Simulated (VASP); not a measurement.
Input of a VASP 6.6.1 run:

Contents of INCAR:

```
SYSTEM = AlN
ALGO     = Normal         ! electronic algorithm
DIPOL    = 0.5 0.5 0.500
EDIFF    = 1E-6           ! SCF threshold, eV
ENCUT    = 520            ! plane-wave cutoff, eV
GGA      = PE             ! functional
GGA_COMPAT= .False.      
IDIPOL   = 3            
ISIF     = 2              ! what is computed and relaxed
ISMEAR   = 0              ! smearing method
LASPH    = .True.         ! aspherical terms in the spheres
LCHARG   = .True.         ! write CHGCAR
LDIPOL   = .True.       
LELF     = .True.         ! ELF
LREAL    = .False.        ! projectors in reciprocal space
LVACPOTAV= .True.       
LVHAR    = .True.       
LWAVE    = .False.        ! write WAVECAR
NBANDS   = 11             ! bands
NELM     = 120            ! most SCF steps
NELMDL   = -8           
PREC     = Accurate       ! precision mode
SIGMA    = 0.02           ! smearing width, eV
```

Contents of KPOINTS:

```
k-points
0
Gamma
  9 9 1
  0 0 0
```

Contents of POSCAR:

```
AlN
1.0
    3.0320000000      0.0000000000      0.0000000000
   -1.5160000000      2.6257890243      0.0000000000
    0.0000000000      0.0000000000     28.0000000000
Al N
1 1
Direct
    0.3333333333      0.6666666667      0.5025535714
    0.6666666667      0.3333333333      0.4974464286
```

Potentials or basis: VASP PAW PBE potentials, release 64 (Al, N).

Launch:

```console
$ cat potpaw_PBE.64/Al/POTCAR potpaw_PBE.64/N/POTCAR > POTCAR
$ mpirun -np 1 vasp_std > vasp.out
```

Task: What does it give for the band gap on the k mesh?

Result: 2.90 eV (least direct gap 3.46 eV).

Task: What does it give for the largest force?

Result: 0.715 eV/Å.

Forces on the atoms (eV/Å):
```
Al   0.000  0.000 -0.715
N    0.000  0.000  0.715
```

The PBE single point behind this (2 atoms in its input) took 71 s (wall time) on one MPI rank of Intel Xeon 8481C. The host was shared, so the time is rough.
